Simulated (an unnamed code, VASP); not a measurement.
YbSe2: VASP beside the unnamed code

The input INCAR:

```
PREC = Accurate ; ENCUT = 520
EDIFF = 1E-6 ; ISMEAR = 0
SIGMA = 0.05 ; LREAL = False
LASPH = True ; NELM = 150
ALGO = Normal ; ISIF = 2
LWAVE = False ; LCHARG = True
ISPIN = 2 ; MAGMOM = 1 0 0
LORBIT = 11 ; LMAXMIX = 6
GGA = CA ; LELF = True
LVHAR = True ; NBANDS = 29
```

File KPOINTS:

```
regular mesh
0
Gamma
  10 10 10
```

File POSCAR:

```
YbSe2
1.0
    0.0000000000      3.4085997213      3.4085997213
    3.4085997213      0.0000000000      3.4085997213
    3.4085997213      3.4085997213      0.0000000000
Yb Se
1 2
Direct
    0.0000000000      0.0000000000      0.0000000000
    0.2500000000      0.2500000000      0.2500000000
    0.7500000000      0.7500000000      0.7500000000
```

Input for the unnamed code:

```yaml
crystal:
  lattice:
    - [0.0, 3.4085997213, 3.4085997213]
    - [3.4085997213, 0.0, 3.4085997213]
    - [3.4085997213, 3.4085997213, 0.0]
  atoms:
    - { symbol: Yb, position: [0.0, 0.0, 0.0], spin: 1.0 }
    - { symbol: Se, position: [0.25, 0.25, 0.25] }
    - { symbol: Se, position: [0.75, 0.75, 0.75] }
basis:
  ecutwfc: 420
  ecutrho_ratio: 4
kpoints:
  mp_grid: { grid: [10, 10, 10] }
hamiltonian:
  xc: lda
scf:
  occupations: { method: gaussian, width: 0.05 }
output:
  forces: true
  stress: true
  write_density: true
  write_potential: true
  elf: true
  volumetric_format: npy
magnetization:
  spin_polarized: true
```

Alike in both runs: task single point; functional LDA; k mesh 10 × 10 × 10; occupations gaussian, width 0.05 eV; collinear spin.

```csv
,VASP,unnamed code
version,VASP 6.6.1,unnamed code
potentials or method,"VASP PAW PBE potentials, release 64 (Yb, Se)","scalar-relativistic, plane waves, PAW"
plane-wave cutoff (eV),520,420
valence electrons in the cell,36,56
```

|  | VASP | unnamed code | unnamed code less VASP |
| --- | --- | --- | --- |
| gap on the k mesh at the Fermi level (eV) | none | none | - |
| pressure (GPa) | -4.8 | -4.9 | -0.15 |
| net moment per atom (μB) | 0.00 | 0.00 | 0.000 |

VASP's potentials were made for PBE, not for LDA. LDA's correlation is that of Perdew and Zunger in VASP and of Perdew and Wang (1992) in the unnamed code. A gap of «none» marks a metal or a gap that the smearing closes. VASP's potentials hold 36 valence electrons a cell and the unnamed code's 56, so a difference there can come from the potentials and not from the codes. The unnamed code's warnings: given moment on shells, seeded moment not kept.

Spin-orbit coupling is off throughout.

How long it took:

|  | VASP | unnamed code |
| --- | --- | --- |
| wall time | not given | 18 s |
| run on | 1 core | 2 threads |
| processor | AMD EPYC 9R45 (Zen 5) | Arm Neoverse V1 |
| launch command | `mpirun -np 1 vasp_std > vasp.out` | `dft run input.yaml --threads 2 --pin off --max-ram 2662MiB --backend cpu --events-out ev --progress --plain --runs-dir out` |

Each time is that of a single run on a host shared with other jobs, which can slow it. A time includes anything else that the run computed. The unnamed code was a development build. These times show the scale of the cost.
